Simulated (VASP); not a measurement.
# SnO2 (Pa-3) in VASP: notebook, part 2 of 3

VASP 6.6.1. The steps go on from the part before.

## Step 3: Single point, r2SCAN

POSCAR reads:

```
SnO2
1.0
    5.1752560000      0.0000000000      0.0000000000
    0.0000000000      5.1752560000      0.0000000000
    0.0000000000      0.0000000000      5.1752560000
Sn O
4 8
Direct
    0.0000000000      0.0000000000      0.0000000000
    0.5000000000      0.0000000000      0.5000000000
    0.5000000000      0.5000000000      0.0000000000
    0.0000000000      0.5000000000      0.5000000000
    0.6610980000      0.8389020000      0.1610980000
    0.8389020000      0.1610980000      0.6610980000
    0.1610980000      0.6610980000      0.8389020000
    0.3389020000      0.3389020000      0.3389020000
    0.6610980000      0.6610980000      0.6610980000
    0.8389020000      0.3389020000      0.1610980000
    0.1610980000      0.8389020000      0.3389020000
    0.3389020000      0.1610980000      0.8389020000
```

INCAR.step1 reads:

```
PREC = Accurate
ENCUT = 520
ISMEAR = 0
SIGMA = 0.01
LREAL = F
LASPH = T
NELM = 100
NBANDS = 64
GGA = PE
ALGO = Normal
EDIFF = 1E-4
LWAVE = T
LCHARG = F
```

INCAR.step2 reads:

```
PREC = Accurate
ENCUT = 520
EDIFF = 1E-6
ISMEAR = 0
SIGMA = 0.01
LREAL = F
LASPH = T
NELM = 100
ALGO = Normal
ISIF = 2
LWAVE = F
LCHARG = F
METAGGA = R2SCAN
LMIXTAU = T
NBANDS = 64
ISTART = 1
```

KPOINTS reads:

```
Automatic mesh
0
Gamma
  6 6 6
```

Potentials or basis: VASP PAW PBE potentials, release 64 (Sn_d, O).

Started as:

```sh
$ cat potpaw_PBE.64/Sn_d/POTCAR potpaw_PBE.64/O/POTCAR > POTCAR
$ cp INCAR.step1 INCAR
$ mpirun -np 1 vasp_std > vasp.out
$ cp INCAR.step2 INCAR
$ mpirun -np 1 vasp_std > vasp.out
```

Wall time 12 min (1 thread of Intel Xeon Platinum 8559C (Emerald Rapids), shared host); peak memory 0.34 GiB.

The run converged. Its results:

```
Free energy            : -167.9696 eV
Pressure               : -8.1 GPa
Largest force          : 0.012 eV/Å
Band gap on the k mesh : 1.14 eV (least direct gap 1.21 eV)
```

Forces on the atoms (eV/Å):
```
Sn   0.000  0.000  0.000
Sn   0.000  0.000  0.000
Sn   0.000  0.000  0.000
Sn   0.000  0.000  0.000
O    0.007 -0.007  0.007
O   -0.007  0.007  0.007
O    0.007  0.007 -0.007
O   -0.007 -0.007 -0.007
O    0.007  0.007  0.007
O   -0.007 -0.007  0.007
O    0.007 -0.007 -0.007
O   -0.007  0.007 -0.007
```

Levels at points of the mesh, in eV from the valence-band top:
| k point | band 50 | band 51 | band 52 | band 53 | band 54 | band 55 |
| --- | --- | --- | --- | --- | --- | --- |
| (0.00, 0.00, 0.00) | -0.07 | -0.07 | -0.07 | 1.14 | 6.47 | 6.47 |
| (0.50, 0.00, 0.00) | -0.46 | -0.01 | -0.01 | 4.26 | 4.26 | 5.57 |
| (0.50, 0.50, 0.00) | -0.31 | -0.31 | -0.31 | 5.18 | 5.18 | 5.18 |
| (0.50, 0.50, 0.50) | -0.63 | -0.63 | -0.63 | 5.68 | 5.68 | 5.68 |

Caveat: the cell stands under tension; the PAW data sets were made with another functional, which shifts forces and pressure a little; spin-orbit coupling is left out, which moves the levels of the heavy elements.

## Step 4: Relaxation of cell and atoms, PBE+D3(BJ)

INCAR reads:

```
PREC     = Accurate       # precision mode
ENCUT    = 600            # plane-wave cutoff, eV
EDIFF    = 1E-6           # SCF threshold, eV
ISMEAR   = -1             # smearing method
SIGMA    = 0.05           # smearing width, eV
LREAL    = F              # projectors in reciprocal space
LASPH    = T              # aspherical terms in the spheres
NELM     = 60             # most SCF steps
ALGO     = Normal         # electronic algorithm
ISIF     = 3              # what is computed and relaxed
LWAVE    = F              # write WAVECAR
LCHARG   = F              # write CHGCAR
GGA      = PE             # functional
IVDW     = 12             # dispersion correction
IBRION   = 2              # ionic algorithm
NSW      = 60             # ionic steps
EDIFFG   = -0.01          # ionic threshold
```

KPOINTS reads:

```
Automatic mesh
0
Gamma
  4 4 4
```

POSCAR is that of step 3.

Potentials or basis: VASP PAW PBE potentials, release 64 (Sn_d, O).

Started as:

```sh
$ cat potpaw_PBE.64/Sn_d/POTCAR potpaw_PBE.64/O/POTCAR > POTCAR
$ mpirun -np 1 vasp_std > vasp.out
```

OUTCAR:

```text
PREC = Accurate
   ENCUT = 600
   EDIFF = 1E-6
   ISMEAR = -1
   LREAL = F
   LASPH = T
   NELM = 60
   ISIF = 3
   GGA = PE
   IVDW = 12
   IBRION = 2
   NSW = 60
   EDIFFG = -0.01
 IVDW          = 12

 ion  position               nearest neighbor table
   1  0.000  0.000  0.000-   5 2.11   6 2.11   7 2.11  10 2.11  11 2.11  12 2.11   2 3.66   3 3.66
                             4 3.66   2 3.66   4 3.66   3 3.66   4 3.66   4 3.66   2 3.66   3 3.66
   2  0.500  0.000  0.500-   5 2.11   6 2.11   8 2.11   9 2.11  11 2.11  12 2.11   1 3.66   3 3.66
                             4 3.66   1 3.66   3 3.66   3 3.66   4 3.66   3 3.66   1 3.66   4 3.66
   3  0.500  0.500  0.000-   5 2.11   7 2.11   8 2.11   9 2.11  10 2.11  12 2.11   1 3.66   2 3.66
                             4 3.66   2 3.66   4 3.66   1 3.66   2 3.66   2 3.66   1 3.66   4 3.66
   4  0.000  0.500  0.500-   6 2.11   7 2.11   8 2.11   9 2.11  10 2.11  11 2.11   1 3.66   2 3.66
                             3 3.66   1 3.66   3 3.66   1 3.66   2 3.66   1 3.66   2 3.66   3 3.66
   5  0.661  0.839  0.161-   1 2.11   2 2.11   3 2.11
   6  0.839  0.161  0.661-   1 2.11   2 2.11   4 2.11
   7  0.161  0.661  0.839-   1 2.11   3 2.11   4 2.11
   8  0.339  0.339  0.339-   2 2.11   3 2.11   4 2.11
   9  0.661  0.661  0.661-   2 2.11   3 2.11   4 2.11
  10  0.839  0.339  0.161-   1 2.11   3 2.11   4 2.11
  11  0.161  0.839  0.339-   1 2.11   2 2.11   4 2.11
  12  0.339  0.161  0.839-   1 2.11   2 2.11   3 2.11

  LATTYP: Found a simple cubic cell.
 ALAT       =     5.1752560000

  Lattice vectors:

 A1 = (   5.1752560000,   0.0000000000,   0.0000000000)
 A2 = (   0.0000000000,   5.1752560000,   0.0000000000)
 A3 = (   0.0000000000,   0.0000000000,   5.1752560000)

Analysis of symmetry for initial positions (statically):
=====================================================================
 Subroutine PRICEL returns:
 Original cell was already a primitive cell.

 Routine SETGRP: Setting up the symmetry group for a
 simple cubic supercell.

 Subroutine GETGRP returns: Found 24 space group operations
 (whereof  6 operations were pure point group operations)
 out of a pool of 48 trial point group operations.

The static configuration has the point symmetry S_6 .
 The point group associated with its full space group is T_h .
[... 132 lines left out ...]
   NUPDOWN=      -1.0000    fix difference up-down
   EMIN   =  10.00;   EMAX   =-10.00  energy-range for DOS
   EFERMI =   0.00;   METHOD = LEGACY
   ISMEAR =    -1;   SIGMA  =   0.05  broadening in eV -4-tet -1-fermi 0-gaus
   EFERMI_NEDOS =   21; number of points for ismear=-14 and -15
   IALGO  =     38    algorithm
   IMIX   =      4    mixing-type and parameters
     AMIX     =   0.40;   BMIX     =  1.00
     AMIX_MAG =   1.60;   BMIX_MAG =  1.00
  volume/ion in A,a.u.               =      11.55        77.95
  Fermi-wavevector in a.u.,A,eV,Ry     =   1.487604  2.811165 30.109240  2.212967
  Thomas-Fermi vector in A             =   2.600744
   LORBIT       =      0    0 simple, 1 ext, 2 COOP (PROOUT), +10 PAW based schemes
   GGA     = PE    functional components
   LHFCALC =     F    Hartree Fock is set to
   AEXX    =    0.0000 exact exchange contribution
   IVDW    =    12    specifies the selected vdW correction
   LEPSILON=     F    determine dielectric tensor
   LRPA    =     F    only Hartree local field effects (RPA)
 conjugate gradient relaxation of ions
 non-spin polarized calculation
  energy-cutoff  :      600.00
  volume of cell :      138.61
 maximum number of plane-waves:      4680
 NGX is ok and might be reduce to    42

--------------------------------------- Ionic step        1  -------------------------------------------

 number of electron     103.9999999 magnetization

 Free energy of the ion-electron system (eV)
  ---------------------------------------------------
  ext. energy  EPLUGINS =         0.00000000
  ---------------------------------------------------
  free energy    TOTEN  =       -73.43146805 eV

  energy without entropy =      -73.43108450  energy(sigma->0) =      -73.43127628

------------------------ aborting loop because EDIFF is reached ----------------------------------------

 Edisp (eV)   -2.77030

 E8    (eV) :    -1.1133
[... 135 lines left out ...]
  FREE ENERGIE OF THE ION-ELECTRON SYSTEM (eV)
  ---------------------------------------------------
  free  energy   TOTEN  =       -76.2286259206 eV

  energy  without entropy=      -76.2285382485  energy(sigma->0) =      -76.22858208

[... ionic steps 4 to 7 ...]

--------------------------------------- Ionic step        8  -------------------------------------------

 number of electron     103.9999996 magnetization

------------------------ aborting loop because EDIFF is reached ----------------------------------------
[... 95 lines left out ...]
--------------------------------------- Ionic step       10  -------------------------------------------

 number of electron     103.9999997 magnetization

 Free energy of the ion-electron system (eV)
  ---------------------------------------------------
  ext. energy  EPLUGINS =         0.00000000
  ---------------------------------------------------
  free energy    TOTEN  =       -73.40745965 eV

  energy without entropy =      -73.40737506  energy(sigma->0) =      -73.40741736

 E-fermi :   7.2235     XC(G=0): -11.7234

 val. band max:        6.7717851441   @ k =   0.5000   0.0000   0.0000
 cond. band min:       7.5128991275   @ k =   0.0000   0.0000   0.0000
 fundamental gap:      0.7411139834
 Fermi energy:         7.2235347568

 k-point     1 :       0.0000    0.0000    0.0000
  band No.  band energies     occupation
      1     -14.0443      2.00000
      2     -14.0443      2.00000
      3     -14.0443      2.00000
      4     -13.3163      2.00000
      5     -13.3163      2.00000
      6     -13.3163      2.00000
[... 747 lines left out ...]
  FREE ENERGIE OF THE ION-ELECTRON SYSTEM (eV)
  ---------------------------------------------------
  free  energy   TOTEN  =       -76.2293840721 eV

  energy  without entropy=      -76.2292994809  energy(sigma->0) =      -76.22934178

 reached required accuracy - stopping structural energy minimisation
```

OSZICAR:

```text
N       E                     dE             d eps       ncg     rms          rms(c)
DAV:   1     0.173564536565E+04    0.17356E+04   -0.52866E+04  1548   0.291E+03
[... 81 lines left out ...]
DAV:   1    -0.734082602586E+02    0.20830E-02   -0.23745E-02  1786   0.163E+00    0.192E-01
DAV:   2    -0.734075998581E+02    0.66040E-03   -0.17587E-03  1866   0.358E-01    0.708E-02
DAV:   3    -0.734074653160E+02    0.13454E-03   -0.30997E-04  1946   0.260E-01    0.186E-02
DAV:   4    -0.734074554407E+02    0.98753E-05   -0.49548E-05  1890   0.106E-01    0.593E-03
DAV:   5    -0.734074573100E+02   -0.18693E-05   -0.15467E-05  1502   0.258E-02    0.204E-03
DAV:   6    -0.734074593105E+02   -0.20006E-05   -0.68480E-07   784   0.599E-03    0.760E-04
DAV:   7    -0.734074596547E+02   -0.34420E-06   -0.16283E-07   736   0.298E-03
  10 F= -.76229384E+02 E0= -.76229342E+02  d E =-.590867E-04
```

It took 15 min on 1 thread of Intel Xeon Platinum 8375C at 2.90GHz (Ice Lake), shared host; peak memory 0.33 GiB.

What came out:

```yaml
Free_energy: -76.2294 eV
Relaxed_volume: 11.34 Å³/atom
Relaxed_cell: a = 5.144 Å, b = 5.144 Å, c = 5.144 Å, α = 90.00°, β = 90.00°, γ = 90.00°
Space_group_after_relaxing_to_0.1_Å: Pa-3 (No. 205)
Energy_gained_by_relaxing: 2.3 meV/atom
Ionic_steps: 10
Pressure_after_relaxing: 0.0 GPa
Band_gap_on_the_k_mesh: 0.74 eV (least direct gap 0.80 eV)
Dispersion_energy_per_atom: -0.235 eV
```

The path:
```
step  energy change (eV)  largest force (eV/Å)  pressure (GPa)  volume (Å³)
   1              0.0000                0.0084           -3.42       138.61
   2              0.0015                0.0414            3.81       133.72
   3             -0.0269                0.0242           -0.02       136.16
   4             -0.0269                0.0244            0.11       136.11
   5             -0.0270                0.0202           -0.15       136.25
   6             -0.0270                0.0188           -0.22       136.30
   7             -0.0271                0.0176           -0.21       136.29
   8             -0.0274                0.0105           -0.20       136.27
   9             -0.0276                0.0019           -0.17       136.22
  10             -0.0276                0.0002            0.04       136.08
```

Final structure:
```xyz
12
Lattice="5.1436 0.0000 0.0000 0.0000 5.1436 0.0000 0.0000 0.0000 5.1436" Properties=species:S:1:pos:R:3 pbc="T T T"
Sn    0.0000    0.0000    0.0000
Sn    2.5718    0.0000    2.5718
Sn    2.5718    2.5718    0.0000
Sn    0.0000    2.5718    2.5718
O     3.3958    4.3196    0.8240
O     4.3196    0.8240    3.3958
O     0.8240    3.3958    4.3196
O     1.7478    1.7478    1.7478
O     3.3958    3.3958    3.3958
O     4.3196    1.7478    0.8240
O     0.8240    4.3196    1.7478
O     1.7478    0.8240    4.3196
```

Caveat: semilocal functionals underestimate gaps, and a narrow one can read as zero; spin-orbit coupling is left out, which moves the levels of the heavy elements.

## Step 5: Single point, PBEsol+D3(BJ)

This run uses another cell than the first one, of 10.98 Å³/atom.

INCAR reads:

```
SYSTEM = SnO2
  PREC = Accurate
  ENCUT = 520
  EDIFF = 1E-7
  ISMEAR = -1
  SIGMA = 0.05
  LREAL = .FALSE.
  LASPH = .TRUE.
  NELM = 100
  ALGO = Normal
  ISIF = 2
  LWAVE = .FALSE.
  LCHARG = .FALSE.
  GGA = PS
  IVDW = 12
  NBANDS = 64
```

KPOINTS reads:

```
regular mesh
0
G
  5 5 5
  0 0 0
```

POSCAR reads:

```
SnO2
1.0
    5.0881063462      0.0000000000      0.0000000000
    0.0000000000      5.0881063462      0.0000000000
    0.0000000000      0.0000000000      5.0881063462
Sn O
4 8
Direct
    0.0000000000      0.0000000000      0.0000000000
    0.5000000000      0.0000000000      0.5000000000
    0.5000000000      0.5000000000      0.0000000000
    0.0000000000      0.5000000000      0.5000000000
    0.6601636701      0.8398363299      0.1601636701
    0.8398363299      0.1601636701      0.6601636701
    0.1601636701      0.6601636701      0.8398363299
    0.3398363299      0.3398363299      0.3398363299
    0.6601636701      0.6601636701      0.6601636701
    0.8398363299      0.3398363299      0.1601636701
    0.1601636701      0.8398363299      0.3398363299
    0.3398363299      0.1601636701      0.8398363299
```

Started as:

```sh
$ cat potpaw_PBE.64/Sn_d/POTCAR potpaw_PBE.64/O/POTCAR > POTCAR
$ mpirun -np 1 vasp_std > vasp.out
```

It took 51 s on 1 thread of Intel Xeon 6975P-C (Granite Rapids), shared host; peak memory 0.27 GiB.

Results (log left out):

```
Free energy                : -80.8531 eV
Pressure                   : 0.7 GPa
Band gap on the k mesh     : 1.00 eV (least direct gap 1.07 eV)
Dispersion energy per atom : -0.209 eV
```

Levels at points of the mesh, in eV from the valence-band top:
| k point | band 50 | band 51 | band 52 | band 53 | band 54 | band 55 |
| --- | --- | --- | --- | --- | --- | --- |
| (0.00, 0.00, 0.00) | -0.08 | -0.08 | -0.08 | 1.00 | 6.22 | 6.22 |

Caveat: the PAW data sets were made with another functional, which shifts forces and pressure a little; spin-orbit coupling is left out, which moves the levels of the heavy elements; an odd mesh through Γ misses points on the zone boundary, where band edges can lie.

(Part 2 of 3 ends here.)
